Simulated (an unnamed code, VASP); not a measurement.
One calculation of TaW4, two programs

Contents of INCAR:

```
PREC = Accurate
ENCUT = 600
EDIFF = 1E-7
ISMEAR = 0
SIGMA = 0.1
LREAL = F
LASPH = T
NELM = 100
ALGO = Fast
ISIF = 3
LWAVE = F
LCHARG = F
GGA = PE
IBRION = 2
NSW = 90
EDIFFG = -0.04
```

The input KPOINTS:

```
Automatic mesh
0
Gamma
  6 6 6
```

File POSCAR:

```
TaW4
1.0
    2.3003405800      1.3281022600      4.6955505500
   -2.3003405800      1.3281022600      4.6955505500
    0.0000000000     -2.6562045100      4.6955505500
Ta W
1 4
Direct
    0.5000000000      0.5000000000      0.5000000000
    0.9000000000      0.9000000000      0.9000000000
    0.1000000000      0.1000000000      0.1000000000
    0.3000000000      0.3000000000      0.3000000000
    0.7000000000      0.7000000000      0.7000000000
```

Input for the unnamed code:

```yaml
crystal:
  lattice:
    - [2.30034058, 1.32810226, 4.69555055]
    - [-2.30034058, 1.32810226, 4.69555055]
    - [0.0, -2.65620451, 4.69555055]
  atoms:
    - { symbol: Ta, position: [0.5, 0.5, 0.5] }
    - { symbol: W, position: [0.9, 0.9, 0.9] }
    - { symbol: W, position: [0.1, 0.1, 0.1] }
    - { symbol: W, position: [0.3, 0.3, 0.3] }
    - { symbol: W, position: [0.7, 0.7, 0.7] }
basis:
  ecutwfc: 420
kpoints:
  mp_grid: { grid: [6, 6, 6] }
hamiltonian:
  xc: pbe
scf:
  occupations: { method: gaussian, width: 0.1 }
  lower_state_search: "off"
output:
  forces: true
  stress: true
  eigenvalues: true
relax:
  adjacent_minimum: "off"
  f_tol: 0.04
  max_steps: 70
  cell: { stress_tol: 0.4 }
```

Alike in both runs: task relaxation of cell and atoms; functional PBE; k mesh 6 × 6 × 6; occupations gaussian, width 0.1 eV; no spin polarisation.

```csv
,VASP,unnamed code
version,VASP 6.6.1,unnamed code
potentials or method,"VASP PAW PBE potentials, release 64 (Ta_pv, W_sv)","scalar-relativistic, plane waves, PAW"
plane-wave cutoff (eV),600,420
valence electrons in the cell,67,69
```

```tsv
	VASP	unnamed code	unnamed code less VASP
gap on the k mesh at the Fermi level, each at its own relaxed structure (eV)	none	none	-
relaxed volume (Å³/atom)	16.49	16.47	-0.018
relaxed length of the cell vector where the two differ most in proportion (Å)	5.321	5.317	-0.0042
```

A gap of «none» marks a metal or a gap that the smearing closes. VASP's potentials hold 67 valence electrons a cell and the unnamed code's 69, so a difference there can come from the potentials and not from the codes.

Neither program's run includes spin-orbit coupling.

Run times:

- unnamed code: 42 s of wall time on 1 thread of an Intel Xeon Platinum 8259CL (Skylake/Cascade Lake), started by `dft run input.yaml --threads 1 --pin off --max-ram 2560MiB --backend cpu --events-out ev --progress --plain --runs-dir out`.

Each run was timed once on a host shared with other jobs, which can slow it. The unnamed code's time covers its whole relaxation, of 5 steps. The unnamed code was a development build. These times show the scale of the cost.
